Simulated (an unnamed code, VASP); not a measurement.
**Rb2ClF: VASP beside the unnamed code**

```
F Cl Rb
1.0
     2.10371    1.21458    6.98776
    -2.10371    1.21458    6.98776
     0.00000   -2.42916    6.98776
F Cl Rb
1 1 2
Direct
  0.00000 0.00000 0.00000
  0.50000 0.50000 0.50000
  0.26339 0.26339 0.26339
  0.73661 0.73661 0.73661
```

Alike in both runs: task single point; functional r2SCAN; k mesh 6 × 6 × 6; no spin polarisation.

```csv
,VASP,unnamed code
version,VASP 6.6.1,unnamed code
potentials or method,"VASP PAW PBE potentials, release 64 (F, Cl, Rb_sv)","plane waves, PAW"
plane-wave cutoff (eV),520,500
occupations,"gaussian, width 0.01 eV",fixed
valence electrons in the cell,32,32
```

```tsv
	VASP	unnamed code	unnamed code less VASP
gap on the k mesh at the Fermi level (eV)	5.75	5.75	-0.002
pressure (GPa)	1.6	1.6	-0.01
traceless stress, the component that is largest in VASP (GPa)	0.07	0.07	+0.002
rms of the force components (eV/Å)	0.024	0.026	+0.0018
```

VASP's potentials were made for PBE, not for r2SCAN. Atom by atom the forces differ by 0.002 eV/Å (rms over components).

Time and hardware:

- unnamed code: 6.4 s of wall time on 2 threads of an Arm Neoverse V1, started by `dft run input.yaml --threads 2 --pin off --max-ram 2764MiB --backend cpu --events-out ev --progress --plain --runs-dir out`.

Each run was timed once on a shared host, so it is rough. A run may also have computed things that aren't shown. The unnamed code was a development build.
